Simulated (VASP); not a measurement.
# InAs (F-43m) in VASP: further runs

The runs below take InAs through single point, with PBEsol.

Everything below comes from runs of VASP 6.6.1. Logs are shortened: lines on timing, memory, paths and dates and some standing lists are left out, and cuts for length are marked.

### Step 1. The cell of the first run

Symmetry: F-43m, No. 216, cubic system. Conventional cell: a = 5.783 Å, b = 5.783 Å, c = 5.783 Å, α = 90.00°, β = 90.00°, γ = 90.00°. Within 3.3 Å of In (site symmetry -43m) lie 4 As at 2.50 Å. Within 3.3 Å of As (site symmetry -43m) lie 4 In at 2.50 Å.

### Step 2. Single point, PBEsol, non-collinear spin, zero start, spin-orbit coupling (24.18 Å³/atom)

Contents of INCAR:

```
SYSTEM = InAs
ALGO = Normal ; EDIFF = 1E-6
ENCUT = 500 ; GGA = PS
GGA_COMPAT = .FALSE. ; ISIF = 2
ISMEAR = 0 ; LASPH = .TRUE.
LCHARG = .FALSE. ; LORBIT = 11
LORBMOM = .TRUE. ; LREAL = .FALSE.
LSORBIT = .TRUE. ; LWAVE = .FALSE.
MAGMOM = 0 0 0 0 0 0 ; NBANDS = 30
NELM = 200 ; PREC = Accurate
SIGMA = 0.02
```

Contents of KPOINTS:

```
k-points
0
G
  12 12 12
  0 0 0
```

Contents of POSCAR:

```
InAs
1.0
    0.0000000000      2.8916053807      2.8916053807
    2.8916053807      0.0000000000      2.8916053807
    2.8916053807      2.8916053807      0.0000000000
In As
1 1
Direct
    0.0000000000      0.0000000000      0.0000000000
    0.2500000000      0.2500000000      0.2500000000
```

Potentials or basis: VASP PAW PBE potentials, release 64 (In_d, As).

The run is started by

```console
$ cat potpaw_PBE.64/In_d/POTCAR potpaw_PBE.64/As/POTCAR > POTCAR
$ mpirun -np 1 vasp_ncl > vasp.out
```

OUTCAR:

```text
SYSTEM = InAs
   EDIFF = 1E-6
   ENCUT = 500
   GGA = PS
   ISIF = 2
   ISMEAR = 0
   LASPH = .TRUE.
   LORBIT = 11
   LREAL = .FALSE.
   LSORBIT = .TRUE.
   NELM = 200
   PREC = Accurate

 ion  position               nearest neighbor table
   1  0.000  0.000  0.000-   2 2.50   2 2.50   2 2.50   2 2.50
   2  0.250  0.250  0.250-   1 2.50   1 2.50   1 2.50   1 2.50

  LATTYP: Found a face centered cubic cell.
 ALAT       =     5.7832107614

  Lattice vectors:

 A1 = (   0.0000000000,   2.8916053807,   2.8916053807)
 A2 = (   2.8916053807,   0.0000000000,   2.8916053807)
 A3 = (   2.8916053807,   2.8916053807,   0.0000000000)

Analysis of symmetry for initial positions (statically):
=====================================================================
 Subroutine PRICEL returns:
 Original cell was already a primitive cell.

 Routine SETGRP: Setting up the symmetry group for a
 face centered cubic supercell.

 Subroutine GETGRP returns: Found 24 space group operations
 (whereof 24 operations were pure point group operations)
 out of a pool of 48 trial point group operations.

The static configuration has the point symmetry T_d .

Analysis of symmetry for dynamics (positions and initial velocities):
=====================================================================
 Subroutine PRICEL returns:
 Original cell was already a primitive cell.

 Routine SETGRP: Setting up the symmetry group for a
 face centered cubic supercell.

 Subroutine GETGRP returns: Found 24 space group operations
 (whereof 24 operations were pure point group operations)
 out of a pool of 48 trial point group operations.

The dynamic configuration has the point symmetry T_d .

Analysis of structural, dynamic, and magnetic symmetry:
=====================================================================
 Subroutine PRICEL returns:
 Original cell was already a primitive cell.

 Routine SETGRP: Setting up the symmetry group for a
 face centered cubic supercell.

 Subroutine GETGRP returns: Found 24 space group operations
 (whereof 24 operations were pure point group operations)
 out of a pool of 48 trial point group operations.

The overall configuration has the point symmetry T_d .

 Subroutine INISYM returns: Found 24 space group operations
 (whereof 24 operations are pure point group operations),
 and found     1 'primitive' translations

----------------------------------------------------------------------------------------

                                     Primitive cell

  volume of cell :      48.3556

  direct lattice vectors                    reciprocal lattice vectors
     0.000000000  2.891605381  2.891605381    -0.172914328  0.172914328  0.172914328
     2.891605381  0.000000000  2.891605381     0.172914328 -0.172914328  0.172914328
     2.891605381  2.891605381  0.000000000     0.172914328  0.172914328 -0.172914328

  length of vectors
     4.089347546  4.089347546  4.089347546     0.299496401  0.299496401  0.299496401

  position of ions in fractional coordinates (direct lattice)
     0.000000000  0.000000000  0.000000000
     0.250000000  0.250000000  0.250000000

  ion indices of the primitive-cell ions
   primitive index   ion index
                 1           1
                 2           2

----------------------------------------------------------------------------------------

 KPOINTS: k-points

Automatic generation of k-mesh.
 Grid dimensions read from file:
 generate k-points for:   12   12   12

 Generating k-lattice:

  Cartesian coordinates                     Fractional coordinates (reciprocal lattice)
    -0.014409527  0.014409527  0.014409527     0.083333333  0.000000000  0.000000000
     0.014409527 -0.014409527  0.014409527     0.000000000  0.083333333  0.000000000
     0.014409527  0.014409527 -0.014409527     0.000000000  0.000000000  0.083333333

  Length of vectors
     0.024958033  0.024958033  0.024958033

  Shift w.r.t. Gamma in fractional coordinates (k-lattice)
     0.000000000  0.000000000  0.000000000

 Subroutine IBZKPT returns following result:
 ===========================================

 Found    116 irreducible k-points:

 Following reciprocal coordinates:
            Coordinates               Weight
  0.000000  0.000000  0.000000      1.000000
  0.083333  0.000000  0.000000      4.000000
 -0.083333  0.000000  0.000000      4.000000
  0.166667  0.000000  0.000000      4.000000
 -0.166667  0.000000  0.000000      4.000000
  0.250000  0.000000  0.000000      4.000000
[... 16 lines left out ...]
  0.500000 -0.083333  0.000000     12.000000
 -0.416667  0.083333  0.000000     12.000000
 [... further k-points ...]
   k-points           NKPTS =    116   k-points in BZ     NKDIM =    116   number of bands    NBANDS=     30
   number of dos      NEDOS =    301   number of ions     NIONS =      2
   total plane-waves  NPLWV =  27000
[... 26 lines left out ...]
   NELECT =      18.0000    total number of electrons
   NUPDOWN=      -1.0000    fix difference up-down
   EMIN   =  10.00;   EMAX   =-10.00  energy-range for DOS
   EFERMI =   0.00;   METHOD = LEGACY
   ISMEAR =     0;   SIGMA  =   0.02  broadening in eV -4-tet -1-fermi 0-gaus
   EFERMI_NEDOS =   21; number of points for ismear=-14 and -15
   IALGO  =     38    algorithm
   IMIX   =      4    mixing-type and parameters
     AMIX     =   0.40;   BMIX     =  1.00
     AMIX_MAG =   1.60;   BMIX_MAG =  1.00
  volume/ion in A,a.u.               =      24.18       163.16
  Fermi-wavevector in a.u.,A,eV,Ry     =   1.177651  2.225438 18.869405  1.386862
  Thomas-Fermi vector in A             =   2.313994
   LORBIT       =     11    0 simple, 1 ext, 2 COOP (PROOUT), +10 PAW based schemes
   GGA     = PS    functional components
   LHFCALC =     F    Hartree Fock is set to
   AEXX    =    0.0000 exact exchange contribution
   IVDW    =     0    specifies the selected vdW correction
   LEPSILON=     F    determine dielectric tensor
   LRPA    =     F    only Hartree local field effects (RPA)
 Gauss-broadening in eV      SIGMA  =   0.02
  energy-cutoff  :      500.00
  volume of cell :       48.36
 maximum number of plane-waves:      2490
 NGX is ok and might be reduce to    30

 number of electron      18.0000007 magnetization       0.0000000      0.0000000      0.0000000

 number of electron      18.0000007 magnetization       0.0000000      0.0000000     -0.0000000

 number of electron      18.0000007 magnetization      -0.0000000     -0.0000000      0.0000000

 Free energy of the ion-electron system (eV)
  ---------------------------------------------------
  ext. energy  EPLUGINS =         0.00000000
  ---------------------------------------------------
  free energy    TOTEN  =        -8.26754700 eV

  energy without entropy =       -8.26754700  energy(sigma->0) =       -8.26754700

 E-fermi :   6.1189     XC(G=0):  -9.8809

 val. band max:        5.9612392516   @ k =   0.0000   0.0000   0.0000
 cond. band min:       6.2408531235   @ k =   0.0000   0.0000   0.0000
 fundamental gap:      0.2796138719
 Fermi energy:         6.1188991490

 k-point     1 :       0.0000    0.0000    0.0000
  band No.  band energies     occupation
      1      -9.2785      1.00000
      2      -9.2785      1.00000
      3      -9.2785      1.00000
      4      -9.2785      1.00000
      5      -8.5231      1.00000
      6      -8.5231      1.00000
[... 781 lines left out ...]
     29      15.9334      0.00000
     30      15.9415      0.00000

 [... further k-points ...]

------------------------ aborting loop because EDIFF is reached ----------------------------------------

  FORCE on cell =-STRESS in cart. coord.  units (eV):
  Direction    XX          YY          ZZ          XY          YZ          ZX
  --------------------------------------------------------------------------------------
  -------------------------------------------------------------------------------------
  Total        3.7443486      3.7443486      3.7443486      0.0000000      0.0000000      0.0000000
  in kB      124.0622890    124.0622890    124.0622890      0.0000000      0.0000000      0.0000000
  external PRESSURE =     124.0622890 kB  Pullay stress =       0.0000000 kB

 VOLUME and BASIS-vectors are now :
 -----------------------------------------------------------------------------
  energy-cutoff  :      500.00
  volume of cell :       48.36
      direct lattice vectors                 reciprocal lattice vectors
     0.000000000  2.891605381  2.891605381    -0.172914328  0.172914328  0.172914328
     2.891605381  0.000000000  2.891605381     0.172914328 -0.172914328  0.172914328
     2.891605381  2.891605381  0.000000000     0.172914328  0.172914328 -0.172914328

 POSITION                                       TOTAL-FORCE (eV/Angst)
 -----------------------------------------------------------------------------------
      0.00000      0.00000      0.00000        -0.000000     -0.000000     -0.000000
      1.44580      1.44580      1.44580         0.000000      0.000000      0.000000
 -----------------------------------------------------------------------------------
    total drift:                               -0.000000     -0.000000     -0.000000

  FREE ENERGIE OF THE ION-ELECTRON SYSTEM (eV)
  ---------------------------------------------------
  free  energy   TOTEN  =        -8.2675469975 eV

  energy  without entropy=       -8.2675469975  energy(sigma->0) =       -8.26754700

 orbital moment (x)

 # of ion     p       d       tot
 ----------------------------------------
  1        -0.000   0.000  -0.000
  2         0.000   0.000   0.000
 ----------------------------------------
           -0.000   0.000  -0.000

 orbital moment (y)

 # of ion     p       d       tot
 ----------------------------------------
  1         0.000  -0.000   0.000
  2         0.000  -0.000  -0.000
 ----------------------------------------
            0.000  -0.000   0.000

 orbital moment (z)

 # of ion     p       d       tot
 ----------------------------------------
  1         0.000  -0.000  -0.000
  2         0.000   0.000   0.000
 ----------------------------------------
            0.000  -0.000  -0.000

 Spin-Orbit-Coupling matrix elements

 Ion:    1  E_soc:     -0.0775508
 l=   1
     0.0000000    -0.0063597    -0.0063597
    -0.0063597     0.0000000    -0.0063597
    -0.0063597    -0.0063597     0.0000000
 l=   2
     0.0000000    -0.0013392     0.0000000    -0.0013392    -0.0052262
    -0.0013392     0.0000000    -0.0039196    -0.0013392    -0.0013065
     0.0000000    -0.0039196     0.0000000    -0.0039196     0.0000000
    -0.0013392    -0.0013392    -0.0039196     0.0000000    -0.0013065
    -0.0052262    -0.0013065     0.0000000    -0.0013065     0.0000000
 l=   3
     0.0000000     0.0000000     0.0000000     0.0000000     0.0000000     0.0000000     0.0000000
     0.0000000     0.0000000     0.0000000     0.0000000     0.0000000     0.0000000     0.0000000
     0.0000000     0.0000000     0.0000000     0.0000000     0.0000000     0.0000000     0.0000000
     0.0000000     0.0000000     0.0000000     0.0000000     0.0000000     0.0000000     0.0000000
     0.0000000     0.0000000     0.0000000     0.0000000     0.0000000     0.0000000     0.0000000
     0.0000000     0.0000000     0.0000000     0.0000000     0.0000000     0.0000000     0.0000000
     0.0000000     0.0000000     0.0000000     0.0000000     0.0000000     0.0000000     0.0000000

 Ion:    2  E_soc:     -0.0253356
 l=   1
     0.0000000    -0.0042201    -0.0042201
    -0.0042201     0.0000000    -0.0042201
    -0.0042201    -0.0042201     0.0000000
 l=   2
     0.0000000    -0.0000007     0.0000000    -0.0000007    -0.0000018
    -0.0000007     0.0000000    -0.0000014    -0.0000007    -0.0000005
     0.0000000    -0.0000014     0.0000000    -0.0000014     0.0000000
    -0.0000007    -0.0000007    -0.0000014     0.0000000    -0.0000005
    -0.0000018    -0.0000005     0.0000000    -0.0000005     0.0000000
 l=   3
     0.0000000     0.0000000     0.0000000     0.0000000     0.0000000     0.0000000     0.0000000
     0.0000000     0.0000000     0.0000000     0.0000000     0.0000000     0.0000000     0.0000000
     0.0000000     0.0000000     0.0000000     0.0000000     0.0000000     0.0000000     0.0000000
     0.0000000     0.0000000     0.0000000     0.0000000     0.0000000     0.0000000     0.0000000
     0.0000000     0.0000000     0.0000000     0.0000000     0.0000000     0.0000000     0.0000000
     0.0000000     0.0000000     0.0000000     0.0000000     0.0000000     0.0000000     0.0000000
     0.0000000     0.0000000     0.0000000     0.0000000     0.0000000     0.0000000     0.0000000

 total charge

# of ion       s       p       d       tot
------------------------------------------
    1        0.858   0.884   9.912  11.655
    2        1.214   1.664   0.031   2.909
--------------------------------------------------
tot          2.072   2.548   9.943  14.563

 magnetization (x)

# of ion       s       p       d       tot
------------------------------------------
    1        0.000  -0.000   0.000   0.000
    2        0.000  -0.000   0.000  -0.000
--------------------------------------------------
tot          0.000  -0.000   0.000  -0.000

 magnetization (y)

# of ion       s       p       d       tot
------------------------------------------
    1        0.000   0.000   0.000   0.000
    2        0.000  -0.000   0.000  -0.000
--------------------------------------------------
tot          0.000  -0.000   0.000  -0.000

 magnetization (z)

# of ion       s       p       d       tot
------------------------------------------
    1        0.000  -0.000   0.000  -0.000
    2       -0.000   0.000   0.000   0.000
--------------------------------------------------
tot         -0.000  -0.000   0.000  -0.000
```

Run time: 4.4 min. Hardware: 1 thread of Oxide Virtual Turin-like, shared host; peak memory 0.39 GiB.

Results:

```
Free energy                                           : -8.2675 eV
Pressure                                              : 12.4 GPa
Net moment                                            : 0.00 μB per cell
Valence electrons inside the program's atomic spheres : In 11.65; As 2.91
```

Moments on the atoms (μB; x, y, z):
```
In  0.00 0.00 0.00
As  0.00 0.00 0.00
```

Caveat: the cell stands under pressure; the PAW data sets were made with another functional, which shifts forces and pressure a little.

### Step 3. Single point, PBEsol, non-collinear spin, zero start, spin-orbit coupling (25.01 Å³/atom)

This run uses another cell than the first one, of 25.01 Å³/atom.

Contents of INCAR:

```
PREC = Accurate
ENCUT = 500
EDIFF = 1E-6
ISMEAR = 0
SIGMA = 0.02
LREAL = False
LASPH = True
NELM = 200
ALGO = Normal
ISIF = 2
LWAVE = False
LCHARG = True
MAGMOM = 0 0 0 0 0 0
LORBIT = 11
LSORBIT = True
GGA_COMPAT = False
LORBMOM = True
GGA = PS
LVHAR = True
NBANDS = 30
```

Contents of KPOINTS:

```
Automatic mesh
0
Gamma
  12 12 12
```

Contents of POSCAR:

```
InAs
1.0
    0.0000000000      2.9244673460      2.9244673460
    2.9244673460      0.0000000000      2.9244673460
    2.9244673460      2.9244673460      0.0000000000
In As
1 1
Direct
    0.0000000000      0.0000000000      0.0000000000
    0.2500000000      0.2500000000      0.2500000000
```

Potentials or basis: VASP PAW PBE potentials, release 64 (In_d, As).

The run is started by

```console
$ cat potpaw_PBE.64/In_d/POTCAR potpaw_PBE.64/As/POTCAR > POTCAR
$ mpirun -np 1 vasp_ncl > vasp.out
```

Run time: 7.4 min. Hardware: 1 thread of Oxide Virtual Turin-like, shared host; peak memory 0.39 GiB.

Results (log left out):

```yaml
Free_energy: -8.3785 eV
Pressure: 8.9 GPa
Net_moment: 0.00 μB per cell
Valence_electrons_inside_the_program's_atomic_spheres: In 11.61; As 2.88
```

Moments on the atoms (μB; x, y, z):
```
In  0.00 0.00 0.00
As  0.00 0.00 0.00
```

Caveat: the cell stands under pressure; the PAW data sets were made with another functional, which shifts forces and pressure a little.
